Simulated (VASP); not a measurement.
CdSe, 2 atoms in the cell. The structure is cubic, space group F-43m (No. 216). The conventional cell has a = 6.197 Å, b = 6.197 Å, c = 6.197 Å, α = 90.00°, β = 90.00°, γ = 90.00°. Cd (site symmetry -43m) has 4 Se at 2.68 Å within 3.5 Å. Se (site symmetry -43m) has 4 Cd at 2.68 Å within 3.5 Å. 

- Program: VASP 6.6.1
- Task: single point
- Functional: PBE
- Potentials or basis: VASP PAW PBE potentials, release 64 (Cd, Se)
- Cutoff: 500 eV
- k mesh: 8 × 8 × 8
- Occupations: gaussian, width 0.01 eV
- Spin: no spin polarisation
- Dipole correction: no
- Further INCAR settings: ALGO = Normal; EDIFF = 1e-06; NBANDS = 16

Potentials or basis: VASP PAW PBE potentials, release 64 (Cd, Se).

Command:

```sh
$ cat potpaw_PBE.64/Cd/POTCAR potpaw_PBE.64/Se/POTCAR > POTCAR
$ mpirun -np 1 vasp_std > vasp.out
```

Hardware: 1 thread of Intel Xeon 8481C, with other jobs on the host.

Question: How long does it take, and how much memory?

Answer: Wall time 14 s on 1 thread of Intel Xeon 8481C (shared host), peak memory 0.19 GiB. Counts: scf iterations 12, k points 29.
